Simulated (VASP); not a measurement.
Write the native input for VASP 6.6.1 that does the following.

* Task: density of states
* Functional: PBE
* Potentials or basis: VASP PAW PBE potentials, release 64 (Ta_pv, H)
* Cutoff: 520 eV
* k mesh: 16 × 16 × 8
* Occupations: gaussian, width 0.1 eV
* Spin: no spin polarisation
* Dipole correction: no
* k mesh for the DOS: 24 × 24 × 12
* Occupations for the DOS: tetrahedron
* Further INCAR settings: ALGO = Normal; EDIFF = 1e-06; NBANDS = 18

The system is Ta2H.

```
Ta H
1.0
     2.76081    0.00000    0.00000
     0.00000    2.76081    0.00000
     0.00000    0.00000    5.51531
Ta H
2 1
Direct
  0.50000 0.50000 0.25076
  0.50000 0.50000 0.74924
  0.00000 0.00000 0.00000
```

The input as run:

POSCAR

```
Ta2H
1.0
    2.7608097085      0.0000000000      0.0000000000
    0.0000000000      2.7608097085      0.0000000000
    0.0000000000      0.0000000000      5.5153076883
Ta H
2 1
Direct
    0.5000000000      0.5000000000      0.2507638902
    0.5000000000      0.5000000000      0.7492361098
    0.0000000000      0.0000000000      0.0000000000
```

INCAR.step1

```
SYSTEM = Ta2H
ALGO = Normal
EDIFF = 1E-6
ENCUT = 520
GGA = PE
ISIF = 2
ISMEAR = 0
LASPH = .True.
LCHARG = .True.
LMAXMIX = 4
LREAL = .False.
LWAVE = .False.
NBANDS = 18
NELM = 100
PREC = Accurate
SIGMA = 0.1
```

KPOINTS.step1

```
k-points
0
Gamma
  16 16 8
  0 0 0
```

INCAR.step2

```
SYSTEM = Ta2H
ALGO = Normal
EDIFF = 1E-6
ENCUT = 520
GGA = PE
ICHARG = 11
ISIF = 2
ISMEAR = -5
LASPH = .True.
LCHARG = .False.
LMAXMIX = 4
LORBIT = 11
LREAL = .False.
LWAVE = .False.
NBANDS = 18
NEDOS = 1001
NELM = 100
PREC = Accurate
SIGMA = 0.1
```

KPOINTS.step2

```
k-points
0
Gamma
  24 24 12
  0 0 0
```

Potentials or basis: VASP PAW PBE potentials, release 64 (Ta_pv, H).

Run with:

```sh
$ cat potpaw_PBE.64/Ta_pv/POTCAR potpaw_PBE.64/H/POTCAR > POTCAR
$ cp INCAR.step1 INCAR
$ cp KPOINTS.step1 KPOINTS
$ mpirun -np 1 vasp_std > vasp.out
$ cp INCAR.step2 INCAR
$ cp KPOINTS.step2 KPOINTS
$ mpirun -np 1 vasp_std > vasp.out
```

It gave:

```yaml
Valence_electrons_inside_the_program's_atomic_spheres: Ta 8.98; H 0.46
```

Caveat: spin-orbit coupling is left out, which moves the levels of the heavy elements.

Wall time 2.3 min on 1 thread of Intel(R) Xeon(R) 6975P-C (Granite Rapids), on a shared host, peak memory 0.53 GiB.
